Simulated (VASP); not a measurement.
Here is a VASP 6.6.1 calculation.

Contents of INCAR:

```
SYSTEM = Pt
PREC = Accurate
ENCUT = 500
EDIFF = 1E-6
ISMEAR = 0
SIGMA = 0.1
LREAL = .False.
LASPH = .True.
NELM = 120
ALGO = Normal
ISIF = 2
LWAVE = .False.
LCHARG = .False.
GGA = PE
NBANDS = 11
GGA_COMPAT = .False.
```

File KPOINTS:

```
regular mesh
0
Gamma
  18 18 18
  0 0 0
```

Contents of POSCAR:

```
Pt
1.0
    0.0000000000      1.9849661992      1.9849661992
    1.9849661992      0.0000000000      1.9849661992
    1.9849661992      1.9849661992      0.0000000000
Pt
1
Direct
    0.0000000000      0.0000000000      0.0000000000
```

Potentials or basis: VASP PAW PBE potentials, release 64 (Pt).

Run with:

```bash
$ cat potpaw_PBE.64/Pt/POTCAR > POTCAR
$ mpirun -np 1 vasp_std > vasp.out
```

Question: Predict the band gap on the k mesh.

Answer: Zero (bands 5 and 6 overlap by 2.09 eV).

Question: What does it give for the pressure?

Answer: -0.4 GPa.

Caveat: spin-orbit coupling is left out, which moves the levels of the heavy elements.

Run time: the PBE single point behind this took 17 s on one MPI rank of Intel Xeon (Emerald Rapids). The host was shared, so the time is rough.
